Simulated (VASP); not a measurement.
# Sr8N3Cl4 (a cell with a defect) in VASP: single point with PBE

Aim: the single point of Sr8N3Cl4 (a cell with a defect) with PBE.

Program: VASP 6.6.1. These are calculated values, not measurements. Logs are shortened: lines on timing, memory, paths and dates and some standing lists are left out, and cuts for length are marked.

**1. The cell of the first run**

The cell holds a defect, 15 atoms: a = 7.758 Å, b = 7.758 Å, c = 7.300 Å, α = 105.41°, β = 105.41°, γ = 60.00°.

**2. Single point, PBE**

Input file INCAR:

```
ALGO = Normal
EDIFF = 1E-6
ENCUT = 520
GGA = PE
GGA_COMPAT = F
ISIF = 2
ISMEAR = -1
LASPH = T
LCHARG = F
LREAL = F
LWAVE = F
NBANDS = 74
NELM = 120
PREC = Accurate
SIGMA = 0.05
```

Input file KPOINTS:

```
k-points
0
Gamma
  2 2 2
```

Input file POSCAR:

```
Sr8N3Cl4
1.0
    3.8788622500      6.7183864900      0.0000000000
   -3.8788622500      6.7183864900      0.0000000000
    0.0000000000     -2.2394621600      6.9484630000
N Cl Sr
3 4 8
Direct
    0.7507881735      0.2491988222      0.4999625097
    0.2508107751      0.7491832038      0.4999722960
    0.7508020512      0.7492175659      0.4999354534
    0.0022705301      0.0008543932      0.0032670534
    0.0026959843      0.4974103816     -0.0000719584
    0.4988413243      0.0011685853     -0.0000237463
    0.4992357534      0.4976703459     -0.0033528278
    0.1097667124      0.1082242497      0.6985693095
    0.3918602379      0.3901829419      0.3013171402
    0.1090289448      0.6305460468      0.6985854282
    0.3925846007      0.8678713939      0.3013015972
    0.6320619883      0.1074455238      0.6986334964
    0.8695438647      0.3909483693      0.3012433109
    0.6175433476      0.6158804889      0.6994233113
    0.8840904788      0.8825101185      0.3004880360
```

Potentials or basis: VASP PAW PBE potentials, release 64 (N, Cl, Sr_sv).

Run with:

```
> cat potpaw_PBE.64/N/POTCAR potpaw_PBE.64/Cl/POTCAR potpaw_PBE.64/Sr_sv/POTCAR > POTCAR
> mpirun -np 1 vasp_std > vasp.out
```

OUTCAR:

```text
EDIFF = 1E-6
   ENCUT = 520
   GGA = PE
   ISIF = 2
   ISMEAR = -1
   LASPH = T
   LREAL = F
   NELM = 120
   PREC = Accurate

 ion  position               nearest neighbor table
   1  0.751  0.249  0.500-   9 2.59   8 2.59  12 2.59  13 2.59  14 2.63  15 2.63
   2  0.251  0.749  0.500-   9 2.59   8 2.59  10 2.59  11 2.59  14 2.63  15 2.63
   3  0.751  0.749  0.500-  11 2.59  10 2.59  12 2.59  13 2.59  15 2.63  14 2.63
   4  0.002  0.001  0.003-   8 3.00  12 3.01  10 3.02  15 3.06  13 3.09  11 3.09
   5  0.003  0.497  1.000-  15 3.07  14 3.07   9 3.10   8 3.10  10 3.10  13 3.10
   6  0.499  0.001  1.000-  15 3.07  14 3.07   9 3.09   8 3.09  12 3.10  11 3.10
   7  0.499  0.498  0.997-   9 3.00  11 3.01  13 3.01  14 3.06  12 3.09  10 3.09
   8  0.110  0.108  0.699-   1 2.59   2 2.59   4 3.00   6 3.09   5 3.10  15 3.50  13 3.62  11 3.62
                            10 3.71  12 3.71  14 3.88  14 3.88  12 4.05  10 4.05  13 4.77  11 4.77
   9  0.392  0.390  0.301-   1 2.59   2 2.59   7 3.00   6 3.09   5 3.10  14 3.50  12 3.62  10 3.62
                            11 3.71  13 3.71  15 3.88  15 3.88  13 4.05  11 4.05  12 4.77  10 4.77
  10  0.109  0.631  0.699-   3 2.59   2 2.59   4 3.02   7 3.09   5 3.10  15 3.50  13 3.61   9 3.62
                            12 3.70   8 3.71  14 3.87  14 3.89   8 4.05  12 4.06  11 4.71  15 4.72
  11  0.393  0.868  0.301-   3 2.59   2 2.59   7 3.01   4 3.09   6 3.10  14 3.50  12 3.61   8 3.62
                            13 3.70   9 3.71  15 3.87  15 3.89   9 4.05  13 4.06  10 4.71  14 4.72
  12  0.632  0.107  0.699-   3 2.59   1 2.59   4 3.01   7 3.09   6 3.10  15 3.50  11 3.61   9 3.62
                            10 3.70   8 3.71  14 3.87  14 3.89   8 4.05  10 4.06  13 4.71  15 4.72
  13  0.870  0.391  0.301-   3 2.59   1 2.59   7 3.01   4 3.09   5 3.10  14 3.50  10 3.61   8 3.62
                            11 3.70   9 3.71  15 3.87  15 3.89   9 4.05  11 4.06  12 4.71  14 4.72
  14  0.618  0.616  0.699-   3 2.63   1 2.63   2 2.63   7 3.06   5 3.07   6 3.07  11 3.50  13 3.50
                             9 3.50  12 3.87  10 3.87   8 3.88   8 3.88  10 3.89  12 3.89  13 4.72
  15  0.884  0.883  0.300-   3 2.63   1 2.63   2 2.63   4 3.06   5 3.07   6 3.07  10 3.50  12 3.50
                             8 3.50  13 3.87  11 3.87   9 3.88   9 3.88  11 3.89  13 3.89  12 4.72

  LATTYP: Found a base centered monoclinic cell.
 ALAT       =    13.4367729800
 B/A-ratio  =     0.5773502694
 C/A-ratio  =     0.5433174676
 COS(beta)  =    -0.3067574233

  Lattice vectors:

 A1 = (   3.8788622500,   6.7183864900,   0.0000000000)
 A2 = (  -3.8788622500,   6.7183864900,   0.0000000000)
 A3 = (   0.0000000000,  -2.2394621600,   6.9484630000)

Analysis of symmetry for initial positions (statically):
=====================================================================
 Subroutine PRICEL returns:
 Original cell was already a primitive cell.
[... 154 lines left out ...]
  Thomas-Fermi vector in A             =   2.278912
   LORBIT       =      0    0 simple, 1 ext, 2 COOP (PROOUT), +10 PAW based schemes
   GGA     = PE    functional components
   LHFCALC =     F    Hartree Fock is set to
   AEXX    =    0.0000 exact exchange contribution
   IVDW    =     0    specifies the selected vdW correction
   LEPSILON=     F    determine dielectric tensor
   LRPA    =     F    only Hartree local field effects (RPA)
 non-spin polarized calculation
  energy-cutoff  :      520.00
  volume of cell :      362.15
 maximum number of plane-waves:      9762
 NGX is ok and might be reduce to    60
   NGX = 29   NGY = 29   NGZ = 27

 number of electron     122.9999999 magnetization

 Free energy of the ion-electron system (eV)
  ---------------------------------------------------
  ext. energy  EPLUGINS =         0.00000000
  ---------------------------------------------------
  free energy    TOTEN  =       -65.28537386 eV

  energy without entropy =      -65.25580799  energy(sigma->0) =      -65.27059093

 E-fermi :   5.0648     XC(G=0):  -9.1966

 val. band max:        4.6256664440   @ k =   0.0000   0.0000   0.5000
 cond. band min:       5.0900844150   @ k =   0.5000  -0.0000   0.5000
 fundamental gap:      0.4644179710
 Fermi energy:         5.0648372884

 k-point     1 :       0.0000    0.0000    0.0000
  band No.  band energies     occupation
      1     -31.2358      2.00000
      2     -31.1924      2.00000
      3     -31.1903      2.00000
      4     -31.1735      2.00000
      5     -31.1715      2.00000
      6     -31.1586      2.00000
[... 597 lines left out ...]
     72       6.9889      0.00000
     73       7.4368      0.00000
 [bands above 73 left out]

------------------------ aborting loop because EDIFF is reached ----------------------------------------

  FORCE on cell =-STRESS in cart. coord.  units (eV):
  Direction    XX          YY          ZZ          XY          YZ          ZX
  --------------------------------------------------------------------------------------
  -------------------------------------------------------------------------------------
  Total        6.2957737      6.1710253      5.7605357     -0.0010424     -0.0280167      0.0028918
  in kB       27.8529760     27.3010795     25.4850431     -0.0046118     -0.1239479      0.0127933
  external PRESSURE =      26.8796996 kB  Pullay stress =       0.0000000 kB

 VOLUME and BASIS-vectors are now :
 -----------------------------------------------------------------------------
  energy-cutoff  :      520.00
  volume of cell :      362.15
      direct lattice vectors                 reciprocal lattice vectors
     3.878862250  6.718386490  0.000000000     0.128903778  0.074422631  0.023986120
    -3.878862250  6.718386490  0.000000000    -0.128903778  0.074422631  0.023986120
     0.000000000 -2.239462160  6.948463000     0.000000000  0.000000000  0.143916719

 POSITION                                       TOTAL-FORCE (eV/Angst)
 -----------------------------------------------------------------------------------
      1.94560      5.59865      3.47397         0.000382      0.001146     -0.000322
     -1.93312      5.59868      3.47404        -0.000456      0.001214     -0.000552
      0.00615      8.95812      3.47378         0.000282     -0.000755      0.000049
      0.00549      0.01368      0.02270         0.001670     -0.000842      0.003275
     -1.91893      1.12061      6.94796         0.003104     -0.001306      0.000302
      1.93040      1.11985      6.94830        -0.001089     -0.000345     -0.000592
      0.00607      4.46565      6.92517         0.000070      0.001174     -0.003889
      0.00598     -0.09987      4.85398         0.000690      0.025514      0.028132
      0.00651      4.57928      2.09369        -0.001563     -0.026174     -0.027195
     -2.02289      3.40429      4.85410         0.022893     -0.012386      0.024460
     -1.84357      7.79348      2.09358        -0.023296      0.012148     -0.023848
      2.03491      3.40373      4.85443        -0.022503     -0.011460      0.022687
      1.85641      7.79385      2.09318         0.021196      0.011976     -0.022164
      0.00645      6.72029      4.85992        -0.001473      0.000783      0.029521
      0.00613     11.19577      2.08793         0.000091     -0.000689     -0.029861
 -----------------------------------------------------------------------------------
    total drift:                                0.000179      0.000020     -0.000034

  FREE ENERGIE OF THE ION-ELECTRON SYSTEM (eV)
  ---------------------------------------------------
  free  energy   TOTEN  =       -65.2853738641 eV

  energy  without entropy=      -65.2558079897  energy(sigma->0) =      -65.27059093
```

OSZICAR:

```text
N       E                     dE             d eps       ncg     rms          rms(c)
DAV:   1     0.880842073556E+03    0.88084E+03   -0.59854E+04  1184   0.152E+03
DAV:   2     0.377827097719E+01   -0.87706E+03   -0.85300E+03  1504   0.350E+02
DAV:   3    -0.768147600934E+02   -0.80593E+02   -0.79961E+02  1504   0.897E+01
DAV:   4    -0.811398310203E+02   -0.43251E+01   -0.43115E+01  1792   0.210E+01
DAV:   5    -0.814364898267E+02   -0.29666E+00   -0.29657E+00  1712   0.387E+00    0.472E+01
DAV:   6    -0.657003410513E+02    0.15736E+02   -0.92143E+01  1430   0.270E+01    0.498E+01
DAV:   7    -0.660244810884E+02   -0.32414E+00   -0.14433E+01  1488   0.991E+00    0.283E+01
DAV:   8    -0.658631381912E+02    0.16134E+00   -0.93378E+00  1414   0.627E+00    0.577E+00
DAV:   9    -0.652550797203E+02    0.60806E+00   -0.29668E+00  1496   0.363E+00    0.229E+00
DAV:  10    -0.652849228796E+02   -0.29843E-01   -0.29014E-01  1528   0.140E+00    0.151E+00
DAV:  11    -0.652844692240E+02    0.45366E-03   -0.29762E-02  1624   0.434E-01    0.371E-01
DAV:  12    -0.652852205909E+02   -0.75137E-03   -0.70796E-03  1712   0.210E-01    0.287E-01
DAV:  13    -0.652853360402E+02   -0.11545E-03   -0.78724E-04  1448   0.816E-02    0.143E-01
DAV:  14    -0.652853722269E+02   -0.36187E-04   -0.12559E-04  1536   0.371E-02    0.596E-02
DAV:  15    -0.652853745109E+02   -0.22840E-05   -0.14130E-05  1480   0.129E-02    0.222E-02
DAV:  16    -0.652853738641E+02    0.64683E-06   -0.98911E-06  1184   0.870E-03
   1 F= -.65285374E+02 E0= -.65270591E+02  d E =-.295659E-01
```

stdout:

```text
POSCAR found type information on POSCAR N ClSr
 POSCAR found :  3 types and      15 ions
 scaLAPACK will be used
 LDA part: xc-table for (Slater+PW92), standard interpolation
 POSCAR, INCAR and KPOINTS ok, starting setup
 FFT: planning ... GRIDC
 FFT: planning ... GRID_SOFT
 FFT: planning ... GRID
 WAVECAR not read
 entering main loop
```

Run time: 5.8 min. Hardware: 1 thread of Intel Xeon (Emerald Rapids), shared host; peak memory 0.55 GiB.

What came out:

* Free energy: -65.2854 eV
* Pressure: 2.7 GPa
* Largest force: 0.038 eV/Å
* Band gap on the k mesh: zero (an odd number of electrons rules out a gap without spin polarisation)

Forces in eV/Å, atoms in the order of the input:
```
N    0.000  0.001  0.000
N    0.000  0.001 -0.001
N    0.000 -0.001  0.000
Cl   0.002 -0.001  0.003
Cl   0.003 -0.001  0.000
Cl  -0.001  0.000 -0.001
Cl   0.000  0.001 -0.004
Sr   0.001  0.026  0.028
Sr  -0.002 -0.026 -0.027
Sr   0.023 -0.012  0.024
Sr  -0.023  0.012 -0.024
Sr  -0.023 -0.011  0.023
Sr   0.021  0.012 -0.022
Sr  -0.001  0.001  0.030
Sr   0.000 -0.001 -0.030
```

Caveat: the k points lie up to 0.47 Å⁻¹ apart, too coarse for converged energies and pressures of a metal; an odd number of electrons without spin polarisation forces a metal; a magnetic or distorted state may lie lower.

The gap in the log of VASP goes by the Fermi energy; the results here count the filled bands.